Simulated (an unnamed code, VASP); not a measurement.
**Mg: VASP beside the unnamed code**

INCAR

```
  PREC = Accurate
  ENCUT = 520
  EDIFF = 1E-6
  ISMEAR = 0
  SIGMA = 0.15
  LREAL = False
  LASPH = True
  NELM = 60
  ALGO = Fast
  ISIF = 2
  LWAVE = False
  LCHARG = False
  NBANDS = 7
```

The input KPOINTS:

```
Automatic mesh
0
Gamma
  20 20 20
```

File POSCAR:

```
Mg
1.0
   -1.8359916300      1.8401901400      1.6839939991
    1.8359916300     -1.8317931200      1.6748140409
    1.8359916300      1.8317931200     -1.6748140409
Mg
1
Direct
    0.0000000000      0.0000000000      0.0000000000
```

Input for the unnamed code:

```yaml
crystal:
  lattice:
    - [-1.83599163, 1.84019014, 1.6839939991]
    - [1.83599163, -1.83179312, 1.6748140409]
    - [1.83599163, 1.83179312, -1.6748140409]
  atoms:
    - { symbol: Mg, position: [0.0, 0.0, 0.0] }
basis:
  ecutwfc: 420
kpoints:
  mp_grid: { grid: [20, 20, 20] }
hamiltonian:
  xc: lda
scf:
  occupations: { method: gaussian, width: 0.15 }
output:
  forces: true
  stress: true
  eigenvalues: true
```

Change from the starting cell: strain +0.0050 x Voigt [0, 0, 0, 1, 0, 0], atoms carried along.

Alike in both runs: task single point; functional LDA; k mesh 20 × 20 × 20; occupations gaussian, width 0.15 eV; no spin polarisation.

|  | VASP | unnamed code |
| --- | --- | --- |
| version | VASP 6.6.1 | unnamed code |
| potentials or method | VASP PAW LDA potentials, release 64 (Mg) | scalar-relativistic, plane waves, PAW |
| plane-wave cutoff (eV) | 520 | 420 |
| valence electrons in the cell | 2 | 10 |

VASP gave:

* gap on the k mesh at the Fermi level (eV): none
* pressure (GPa): -1.9
* traceless stress, the component that is largest in VASP (GPa): -0.17

**Question.** Estimate the unnamed code's values.

**Answer.** gap on the k mesh at the Fermi level (eV): none; pressure (GPa): -1.6; traceless stress, the component that is largest in VASP (GPa): -0.17.

LDA's correlation is that of Perdew and Zunger in VASP and of Perdew and Wang (1992) in the unnamed code. A gap of «none» marks a metal or a gap that the smearing closes. VASP's potentials hold 2 valence electrons a cell and the unnamed code's 10, so a difference there can come from the potentials and not from the codes.
